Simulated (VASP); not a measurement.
Input of a VASP 6.6.1 run:

INCAR

```
  PREC = Accurate
  ENCUT = 600
  EDIFF = 1E-6
  ISMEAR = -1
  SIGMA = 0.05
  LREAL = False
  LASPH = True
  NELM = 120
  ALGO = Normal
  ISIF = 2
  LWAVE = False
  LCHARG = False
  GGA = RE
  IVDW = 12
  NBANDS = 26
  GGA_COMPAT = False
```

The input KPOINTS:

```
regular mesh
0
Gamma
  5 5 5
```

Contents of POSCAR:

```
K3CO
1.0
    5.1484196459      0.0000000000      0.0000000000
    0.0000000000      5.1484196459      0.0000000000
    0.0000000000      0.0000000000      5.1484196459
C O K
1 1 3
Direct
    0.0000000000      0.0000000000      0.0000000000
    0.5000000000      0.5000000000      0.5000000000
    0.5000000000      0.5000000000      0.0000000000
    0.0000000000      0.5000000000      0.5000000000
    0.5000000000      0.0000000000      0.5000000000
```

Potentials or basis: VASP PAW PBE potentials, release 64 (C, O, K_sv).

Run with:

```console
$ cat potpaw_PBE.64/C/POTCAR potpaw_PBE.64/O/POTCAR potpaw_PBE.64/K_sv/POTCAR > POTCAR
$ mpirun -np 1 vasp_std > vasp.out
```

What does it give for the band gap on the k mesh?

Zero (an odd number of electrons rules out a gap without spin polarisation).

What does it give for the dispersion energy per atom?

-0.302 eV.

Time and hardware: the revPBE+D3(BJ) single point behind this (5 atoms in its input) took 37 s (wall time) on one MPI rank of Intel Xeon 8481C. The host was shared, so the time is rough.
